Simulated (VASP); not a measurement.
# CsI (Pm-3m) in VASP: a series of runs, part 2 of 2

VASP 6.6.1.

## Step 3: Single point, BLYP

The input, INCAR:

```
SYSTEM = CsI
PREC = Accurate
ENCUT = 500
EDIFF = 1E-6
ISMEAR = -1
SIGMA = 0.05
LREAL = .False.
LASPH = .True.
NELM = 120
ALGO = Normal
ISIF = 2
LWAVE = .False.
LCHARG = .False.
GGA = B5
ALDAX = 1.0
AGGAX = 1.0
AGGAC = 1.0
ALDAC = 0.0
NBANDS = 15
GGA_COMPAT = .False.
```

The input, KPOINTS:

```
regular mesh
0
Gamma
  6 6 6
  0 0 0
```

The input, POSCAR:

```
CsI
1.0
    4.5360500832      0.0000000000      0.0000000000
    0.0000000000      4.5360500832      0.0000000000
    0.0000000000      0.0000000000      4.5360500832
Cs I
1 1
Direct
    0.0000000000      0.0000000000      0.0000000000
    0.5000000000      0.5000000000      0.5000000000
```

Potentials or basis: VASP PAW PBE potentials, release 64 (Cs_sv, I).

Run with:

```sh
cat potpaw_PBE.64/Cs_sv/POTCAR potpaw_PBE.64/I/POTCAR > POTCAR
mpirun -np 1 vasp_std > vasp.out
```

OUTCAR:

```text
SYSTEM = CsI
   PREC = Accurate
   ENCUT = 500
   EDIFF = 1E-6
   ISMEAR = -1
   LREAL = .False.
   LASPH = .True.
   NELM = 120
   ISIF = 2
   GGA = B5

 ion  position               nearest neighbor table
   1  0.000  0.000  0.000-
   2  0.500  0.500  0.500-

  LATTYP: Found a simple cubic cell.
 ALAT       =     4.5360500832

  Lattice vectors:

 A1 = (   4.5360500832,   0.0000000000,   0.0000000000)
 A2 = (   0.0000000000,   4.5360500832,   0.0000000000)
 A3 = (   0.0000000000,   0.0000000000,   4.5360500832)

Analysis of symmetry for initial positions (statically):
=====================================================================
 Subroutine PRICEL returns:
 Original cell was already a primitive cell.

 Routine SETGRP: Setting up the symmetry group for a
 simple cubic supercell.

 Subroutine GETGRP returns: Found 48 space group operations
 (whereof 48 operations were pure point group operations)
 out of a pool of 48 trial point group operations.

The static configuration has the point symmetry O_h .

Analysis of symmetry for dynamics (positions and initial velocities):
=====================================================================
 Subroutine PRICEL returns:
 Original cell was already a primitive cell.

 Routine SETGRP: Setting up the symmetry group for a
 simple cubic supercell.

 Subroutine GETGRP returns: Found 48 space group operations
 (whereof 48 operations were pure point group operations)
 out of a pool of 48 trial point group operations.

The dynamic configuration has the point symmetry O_h .

 Subroutine INISYM returns: Found 48 space group operations
 (whereof 48 operations are pure point group operations),
 and found     1 'primitive' translations

----------------------------------------------------------------------------------------

                                     Primitive cell

  volume of cell :      93.3326

  direct lattice vectors                    reciprocal lattice vectors
     4.536050083  0.000000000  0.000000000     0.220456120  0.000000000  0.000000000
     0.000000000  4.536050083  0.000000000     0.000000000  0.220456120  0.000000000
     0.000000000  0.000000000  4.536050083     0.000000000  0.000000000  0.220456120

  length of vectors
     4.536050083  4.536050083  4.536050083     0.220456120  0.220456120  0.220456120

  position of ions in fractional coordinates (direct lattice)
     0.000000000  0.000000000  0.000000000
     0.500000000  0.500000000  0.500000000

  ion indices of the primitive-cell ions
   primitive index   ion index
                 1           1
                 2           2

----------------------------------------------------------------------------------------

 KPOINTS: regular mesh

Automatic generation of k-mesh.
 Grid dimensions read from file:
 generate k-points for:    6    6    6

 Generating k-lattice:

  Cartesian coordinates                     Fractional coordinates (reciprocal lattice)
     0.036742687  0.000000000  0.000000000     0.166666667  0.000000000  0.000000000
     0.000000000  0.036742687  0.000000000     0.000000000  0.166666667  0.000000000
     0.000000000  0.000000000  0.036742687     0.000000000  0.000000000  0.166666667

  Length of vectors
     0.036742687  0.036742687  0.036742687

  Shift w.r.t. Gamma in fractional coordinates (k-lattice)
     0.000000000  0.000000000  0.000000000

 Subroutine IBZKPT returns following result:
 ===========================================

 Found     20 irreducible k-points:

 Following reciprocal coordinates:
            Coordinates               Weight
  0.000000  0.000000  0.000000      1.000000
  0.166667  0.000000  0.000000      6.000000
  0.333333  0.000000  0.000000      6.000000
  0.500000  0.000000  0.000000      3.000000
  0.166667  0.166667  0.000000     12.000000
  0.333333  0.166667  0.000000     24.000000
[... 12 lines left out ...]
  0.500000  0.500000  0.333333      6.000000
  0.500000  0.500000  0.500000      1.000000
   k-points           NKPTS =     20   k-points in BZ     NKDIM =     20   number of bands    NBANDS=     15
   number of dos      NEDOS =    301   number of ions     NIONS =      2
   total plane-waves  NPLWV =  46656
   dimension x,y,z NGX =    36 NGY =   36 NGZ =   36
   dimension x,y,z NGXF=    72 NGYF=   72 NGZF=   72
   ions per type =               1   1
   NGX,Y,Z   is equivalent  to a cutoff of  13.19, 13.19, 13.19 a.u.
   NGXF,Y,Z  is equivalent  to a cutoff of  26.39, 26.39, 26.39 a.u.
 SYSTEM =  CsI
   PREC   = accura    normal or accurate (medium, high low for compatibility)
   ISTART =      0    job   : 0-new  1-cont  2-samecut
   ICHARG =      2    charge: 1-file 2-atom 10-const
   ISPIN  =      1    spin polarized calculation?
   LNONCOLLINEAR =      F non collinear calculations
   LSORBIT =      F    spin-orbit coupling
   LASPH  =      T    aspherical Exc in radial PAW
   ENCUT  =  500.0 eV  36.75 Ry    6.06 a.u.   8.27  8.27  8.27*2*pi/ulx,y,z
   NELM   =    120;   NELMIN=  2; NELMDL= -5     # of ELM steps
   EDIFF  = 0.1E-05   stopping-criterion for ELM
   LREAL  =      F    real-space projection
   EDIFFG = 0.1E-04   stopping-criterion for IOM
   NSW    =      0    number of steps for IOM
   IBRION =     -1    ionic relax: 0-MD 1-quasi-New 2-CG
   NFREE  =      0    steps in history (QN), initial steepest desc. (CG)
   ISIF   =      2    stress and relaxation
   ISYM   =      2    0-nonsym 1-usesym 2-fastsym
   POTIM  = 0.5000    time-step for ionic-motion
   TEBEG  =    0.0;   TEEND  =   0.0 temperature during run
   PSTRESS=    0.0 pullay stress
   NELECT =      16.0000    total number of electrons
   NUPDOWN=      -1.0000    fix difference up-down
   EMIN   =  10.00;   EMAX   =-10.00  energy-range for DOS
   EFERMI =   0.00;   METHOD = LEGACY
   ISMEAR =    -1;   SIGMA  =   0.05  broadening in eV -4-tet -1-fermi 0-gaus
   EFERMI_NEDOS =   21; number of points for ismear=-14 and -15
   IALGO  =     38    algorithm
   IMIX   =      4    mixing-type and parameters
     AMIX     =   0.40;   BMIX     =  1.00
     AMIX_MAG =   1.60;   BMIX_MAG =  1.00
  volume/ion in A,a.u.               =      46.67       314.92
  Fermi-wavevector in a.u.,A,eV,Ry     =   0.909432  1.718578 11.252928  0.827067
  Thomas-Fermi vector in A             =   2.033476
   LORBIT       =      0    0 simple, 1 ext, 2 COOP (PROOUT), +10 PAW based schemes
   GGA     = B5    functional components
   LHFCALC =     F    Hartree Fock is set to
   AEXX    =    0.0000 exact exchange contribution
   IVDW    =     0    specifies the selected vdW correction
   LEPSILON=     F    determine dielectric tensor
   LRPA    =     F    only Hartree local field effects (RPA)
 non-spin polarized calculation
  energy-cutoff  :      500.00
  volume of cell :       93.33
 maximum number of plane-waves:      2401
 NGX is ok and might be reduce to    36
   NGX = 17   NGY = 17   NGZ = 17

 number of electron      16.0000002 magnetization

 Free energy of the ion-electron system (eV)
  ---------------------------------------------------
  ext. energy  EPLUGINS =         0.00000000
  ---------------------------------------------------
  free energy    TOTEN  =        -4.78346084 eV

  energy without entropy =       -4.78346084  energy(sigma->0) =       -4.78346084

 E-fermi :   2.3604     XC(G=0):  -7.4308

 val. band max:        1.3145598634   @ k =   0.5000   0.5000   0.0000
 cond. band min:       5.3586683915   @ k =   0.0000   0.0000   0.0000
 fundamental gap:      4.0441085281
 Fermi energy:         2.3603657553

 k-point     1 :       0.0000    0.0000    0.0000
  band No.  band energies     occupation
      1     -19.0789      2.00000
      2      -9.3677      2.00000
      3      -5.8051      2.00000
      4      -5.8051      2.00000
      5      -5.8051      2.00000
      6       1.2346      2.00000
      7       1.2346      2.00000
      8       1.2346      2.00000
      9       5.3587      0.00000
     10       5.5193      0.00000
     11       5.5193      0.00000
     12       9.0537      0.00000
     13       9.0537      0.00000
     14       9.0537      0.00000
[... 329 lines left out ...]
      2      -9.0821      2.00000
      3      -6.0673      2.00000
      4      -6.0673      2.00000
      5      -6.0673      2.00000
      6      -0.0243      2.00000
      7      -0.0243      2.00000
      8      -0.0243      2.00000
      9       8.6762      0.00000
     10       8.6762      0.00000
     11       8.6762      0.00000
     12       9.2563      0.00000
     13       9.2563      0.00000
     14       9.2563      0.00000
     15      11.0916      0.00000

------------------------ aborting loop because EDIFF is reached ----------------------------------------

  FORCE on cell =-STRESS in cart. coord.  units (eV):
  Direction    XX          YY          ZZ          XY          YZ          ZX
  --------------------------------------------------------------------------------------
  -------------------------------------------------------------------------------------
  Total        1.3968546      1.3968546      1.3968546     -0.0000000     -0.0000000     -0.0000000
  in kB       23.9788443     23.9788443     23.9788443     -0.0000000     -0.0000000     -0.0000000
  external PRESSURE =      23.9788443 kB  Pullay stress =       0.0000000 kB

 VOLUME and BASIS-vectors are now :
 -----------------------------------------------------------------------------
  energy-cutoff  :      500.00
  volume of cell :       93.33
      direct lattice vectors                 reciprocal lattice vectors
     4.536050083  0.000000000  0.000000000     0.220456120  0.000000000  0.000000000
     0.000000000  4.536050083  0.000000000     0.000000000  0.220456120  0.000000000
     0.000000000  0.000000000  4.536050083     0.000000000  0.000000000  0.220456120

 POSITION                                       TOTAL-FORCE (eV/Angst)
 -----------------------------------------------------------------------------------
      0.00000      0.00000      0.00000         0.000000      0.000000      0.000000
      2.26803      2.26803      2.26803         0.000000      0.000000      0.000000
 -----------------------------------------------------------------------------------
    total drift:                               -0.000000      0.000000      0.000000

  FREE ENERGIE OF THE ION-ELECTRON SYSTEM (eV)
  ---------------------------------------------------
  free  energy   TOTEN  =        -4.7834608354 eV

  energy  without entropy=       -4.7834608353  energy(sigma->0) =       -4.78346084
```

stdout:

```text
POSCAR found type information on POSCAR CsI
 POSCAR found :  2 types and       2 ions
 scaLAPACK will be used
 -----------------------------------------------------------------------------
|                                                                             |
|                                                                             |
|     You enforced a specific xc type in the INCAR file but a different       |
|     I HOPE YOU KNOW WHAT YOU ARE DOING!                                     |
|                                                                             |
 -----------------------------------------------------------------------------

 LDA part: xc-table for (Slater(with rela. corr.)+VWN5), standard interpolation
 POSCAR, INCAR and KPOINTS ok, starting setup
 FFT: planning ... GRIDC
 FFT: planning ... GRID_SOFT
 FFT: planning ... GRID
 WAVECAR not read
 entering main loop
```

Run time: 34 s. Hardware: 1 thread of Intel Xeon 8259CL, shared host; peak memory 0.21 GiB.

What came out:

| Item | Value |
| --- | --- |
| Free energy | -4.7835 eV |
| Pressure | 2.4 GPa |
| Band gap on the k mesh | 4.04 eV (least direct gap 4.12 eV) |

Caveat: the PAW data sets were made with another functional, which shifts forces and pressure a little; spin-orbit coupling is left out, which moves the levels of the heavy elements. A k mesh can miss the band edges.

## Step 4: Single point, PBEsol

The input, INCAR:

```
  PREC = Accurate
  ENCUT = 500
  EDIFF = 1E-6
  ISMEAR = -1
  SIGMA = 0.05
  LREAL = False
  LASPH = True
  NELM = 120
  ALGO = Normal
  ISIF = 2
  LWAVE = False
  LCHARG = False
  GGA = PS
  NBANDS = 15
  GGA_COMPAT = False
```

The input, KPOINTS:

```
Automatic mesh
0
Gamma
  6 6 6
```

POSCAR is that of step 3.

Run with:

```sh
cat potpaw_PBE.64/Cs_sv/POTCAR potpaw_PBE.64/I/POTCAR > POTCAR
mpirun -np 1 vasp_std > vasp.out
```

Run time: 23 s. Hardware: 1 thread of Intel Xeon 8259CL, shared host; peak memory 0.21 GiB.

Results (log left out):

* Free energy: -5.7739 eV
* Pressure: -0.2 GPa
* Band gap on the k mesh: 3.77 eV (least direct gap 3.85 eV)

Levels at points of the mesh, in eV from the valence-band top:
```
           k point  band 6  band 7  band 8  band 9  band 10  band 11
(0.00, 0.00, 0.00)   -0.09   -0.09   -0.09    3.77     4.05     4.05
(0.50, 0.00, 0.00)   -1.65   -0.26   -0.26    5.10     6.42     6.69
(0.50, 0.50, 0.00)   -0.89   -0.89    0.00    4.12     4.82     6.04
(0.50, 0.50, 0.50)   -1.39   -1.39   -1.39    7.12     7.12     7.12
```

Caveat: the PAW data sets were made with another functional, which shifts forces and pressure a little; spin-orbit coupling is left out, which moves the levels of the heavy elements.

## Step 5: Summary

| level | gap on the mesh (eV) | pressure (GPa) |
| --- | --- | --- |
| PBE+D3(BJ) | 3.94 | 0.3 |
| BLYP | 4.04 | 2.4 |
| PBEsol | 3.77 | -0.2 |

Alike in all rows: task single point; potentials or basis VASP PAW PBE potentials, release 64 (Cs_sv, I); no spin polarisation; cell as given; k mesh 6 × 6 × 6; cutoff (eV) 500; smearing fermi-dirac 0.05 eV.

On the cell as given the gap runs from 3.77 eV (PBEsol) to 4.04 eV (BLYP). The pressure there spans -0.2 GPa (PBEsol) to 2.4 GPa (BLYP); a positive pressure means that this level wants a larger cell, a negative one a smaller.

Caveats: spin-orbit coupling is left out, which moves the levels of the heavy elements; the PAW data sets were made with another functional, which shifts forces and pressure a little (at least some runs).

Total energies depend on the potentials used, so only differences within one code and one set of settings carry meaning.
